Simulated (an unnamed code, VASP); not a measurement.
## BP in VASP and in the unnamed code

```xyz
2
Lattice="0.0000 2.2849 2.2849 2.2849 0.0000 2.2849 2.2849 2.2849 0.0000" Properties=species:S:1:pos:R:3 pbc="T T T"
B     0.0000    0.0000    0.0000
P     1.1424    1.1424    1.1424
```

Alike in both runs: task single point; functional HSE06; k mesh 6 × 6 × 6; occupations gaussian, width 0.02 eV; no spin polarisation.

|  | VASP | unnamed code |
| --- | --- | --- |
| version | VASP 6.6.1 | unnamed code |
| potentials or method | VASP PAW PBE potentials, release 64 (B, P) | scalar-relativistic, plane waves, PAW |
| plane-wave cutoff (eV) | 520 | 420 |
| valence electrons in the cell | 8 | 8 |

|  | VASP | unnamed code | unnamed code less VASP |
| --- | --- | --- | --- |
| gap on the k mesh at the Fermi level (eV) | 2.10 | 2.11 | +0.004 |
| least direct gap on the mesh (eV) | 4.30 | 4.31 | +0.006 |
| pressure (GPa) | -5.4 | -4.9 | +0.52 |

With one functional, cell and mesh, what is left measures potentials, basis and numerics. The unnamed code's warnings: stress exchange threshold loose, stress scf threshold loose.

Time and hardware:

- unnamed code: 3 s of wall time on 4 threads of an Arm Neoverse V2, started by `dft run input.yaml --threads 4 --pin off --max-ram 10240MiB --backend cpu --events-out ev --progress --plain --runs-dir out`.

Each run was timed once on a shared host, so it is rough. A run may also have computed things that aren't shown. The unnamed code was a development build.
